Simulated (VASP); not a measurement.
# Na4CaGaP3O12: electric field gradients with r2SCAN

The system is Na4CaGaP3O12.

```
Na Ca Ga P O
1.0
     4.61111    2.66222    7.30691
    -4.61111    2.66222    7.30691
     0.00000   -5.32445    7.30691
Na Ca Ga P O
8 2 2 6 24
Direct
  0.88577 0.61583 0.24401
  0.61583 0.24401 0.88577
  0.24401 0.88577 0.61583
  0.38577 0.74401 0.11583
  0.74401 0.11583 0.38577
  0.11583 0.38577 0.74401
  0.50137 0.50137 0.50137
  0.00137 0.00137 0.00137
  0.34898 0.34898 0.34898
  0.84898 0.84898 0.84898
  0.64972 0.64972 0.64972
  0.14972 0.14972 0.14972
  0.54316 0.94289 0.26537
  0.94289 0.26537 0.54316
  0.26537 0.54316 0.94289
  0.04316 0.76537 0.44289
  0.76537 0.44289 0.04316
  0.44289 0.04316 0.76537
  0.53039 0.09960 0.29739
  0.09960 0.29739 0.53039
  0.29739 0.53039 0.09960
  0.03039 0.79739 0.59960
  0.79739 0.59960 0.03039
  0.59960 0.03039 0.79739
  0.48029 0.87125 0.72974
  0.87125 0.72974 0.48029
  0.72974 0.48029 0.87125
  0.98029 0.22974 0.37125
  0.22974 0.37125 0.98029
  0.37125 0.98029 0.22974
  0.40741 0.21670 0.61027
  0.21670 0.61027 0.40741
  0.61027 0.40741 0.21670
  0.90741 0.11027 0.71670
  0.11027 0.71670 0.90741
  0.71670 0.90741 0.11027
  0.55319 0.77063 0.43604
  0.77063 0.43604 0.55319
  0.43604 0.55319 0.77063
  0.05319 0.93604 0.27063
  0.93604 0.27063 0.05319
  0.27063 0.05319 0.93604
```

| Item | Value |
| --- | --- |
| Program | VASP 6.6.1 |
| Task | electric field gradients |
| Functional | r2SCAN |
| Potentials or basis | VASP PAW PBE potentials, release 64 (Na_pv, Ca_sv, Ga_d, P, O) |
| Cutoff | 520 eV |
| k mesh | 3 × 3 × 3 |
| Occupations | fermi-dirac, width 0.02 eV |
| Spin | no spin polarisation |
| Dipole correction | no |
| Further INCAR settings | LREAL = Auto; ALGO = Normal; EDIFF = 1e-08; NBANDS = 165 |

The pressure is -5.1 GPa and the largest force is 0.834 eV/Å. The band gap on the k mesh is 3.58 eV (least direct gap 3.59 eV). The largest electric field gradient by atom is Na -9.4, -9.7 (each value once); Ca +42.8; Ga +5.8; P +25.3; O +76.2, +121.9, +89.8, +108.8 (each value once) V/Å².

Forces on the atoms (eV/Å):
```
Na   0.036  0.004 -0.085
Na  -0.014 -0.033 -0.085
Na  -0.021  0.029 -0.085
Na   0.021  0.029 -0.085
Na   0.014 -0.033 -0.085
Na  -0.036  0.004 -0.085
Na   0.000  0.000 -0.068
Na   0.000  0.000 -0.068
Ca   0.000  0.000  0.073
Ca   0.000  0.000  0.073
Ga   0.000  0.000 -0.014
Ga   0.000  0.000 -0.014
P    0.088  0.063  0.249
P    0.011 -0.108  0.249
P   -0.099  0.045  0.249
P    0.099  0.045  0.249
P   -0.011 -0.108  0.249
P   -0.088  0.063  0.249
O    0.527 -0.266 -0.589
O   -0.494 -0.324 -0.589
O   -0.033  0.590 -0.589
O    0.033  0.590 -0.589
O    0.494 -0.324 -0.589
O   -0.527 -0.266 -0.589
O   -0.091  0.080  0.347
O    0.115  0.039  0.347
O   -0.024 -0.119  0.347
O    0.024 -0.119  0.347
O   -0.115  0.039  0.347
O    0.091  0.080  0.347
O    0.371 -0.488  0.129
O   -0.608 -0.078  0.129
O    0.237  0.566  0.129
O   -0.237  0.566  0.129
O    0.608 -0.078  0.129
O   -0.371 -0.488  0.129
O   -0.227  0.270 -0.048
O    0.347  0.062 -0.048
O   -0.120 -0.331 -0.048
O    0.120 -0.331 -0.048
O   -0.347  0.062 -0.048
O    0.227  0.270 -0.048
```

Stress tensor (GPa, compression positive):
```
-5.01  0.00  0.00
 0.00 -5.01  0.00
 0.00  0.00 -5.32
```

Levels at points of the mesh, in eV from the valence-band top:
| k point | band 134 | band 135 | band 136 | band 137 | band 138 | band 139 | band 140 | band 141 | band 142 | band 143 |
| --- | --- | --- | --- | --- | --- | --- | --- | --- | --- | --- |
| (0.00, 0.00, 0.00) | -0.34 | -0.28 | -0.02 | -0.02 | -0.01 | 3.58 | 5.83 | 5.84 | 7.78 | 7.87 |

Electric field gradients, principal values (V/Å²):
```csv
atom,least,middle,greatest (by size)
1 Na,1.584,7.797,-9.381
2 Na,1.584,7.797,-9.381
3 Na,1.584,7.797,-9.381
4 Na,1.584,7.797,-9.381
5 Na,1.584,7.797,-9.381
6 Na,1.584,7.797,-9.381
7 Na,4.854,4.854,-9.709
8 Na,4.854,4.854,-9.709
9 Ca,-21.393,-21.393,42.787
10 Ca,-21.393,-21.393,42.787
11 Ga,-2.913,-2.913,5.826
12 Ga,-2.913,-2.913,5.826
13 P,-1.105,-24.168,25.273
14 P,-1.105,-24.168,25.273
15 P,-1.105,-24.168,25.273
16 P,-1.105,-24.168,25.273
17 P,-1.105,-24.168,25.273
18 P,-1.105,-24.168,25.273
19 O,-29.815,-46.337,76.152
20 O,-29.815,-46.337,76.152
21 O,-29.815,-46.337,76.152
22 O,-29.815,-46.337,76.152
23 O,-29.815,-46.337,76.152
24 O,-29.815,-46.337,76.152
25 O,-51.011,-70.871,121.882
26 O,-51.011,-70.871,121.882
27 O,-51.011,-70.871,121.882
28 O,-51.011,-70.871,121.882
29 O,-51.011,-70.871,121.882
30 O,-51.011,-70.871,121.882
31 O,-34.901,-54.923,89.824
32 O,-34.901,-54.923,89.824
33 O,-34.901,-54.923,89.824
34 O,-34.901,-54.923,89.824
35 O,-34.901,-54.923,89.824
36 O,-34.901,-54.923,89.824
37 O,-41.418,-67.429,108.847
38 O,-41.418,-67.429,108.847
39 O,-41.418,-67.429,108.847
40 O,-41.418,-67.429,108.847
41 O,-41.418,-67.429,108.847
42 O,-41.418,-67.429,108.847
```

Run time: 11 min on 1 × NVIDIA H100 80GB with 1 thread of AMD EPYC 7R13 Processor (Zen 3), on a shared host, peak memory 1.9 GiB.

Caveat: the cell stands under tension; without QUAD_EFG the Cq values of the log hold for a quadrupole moment of 1 mb, not for the nuclei; the PAW data sets were made with another functional, which shifts forces and pressure a little.
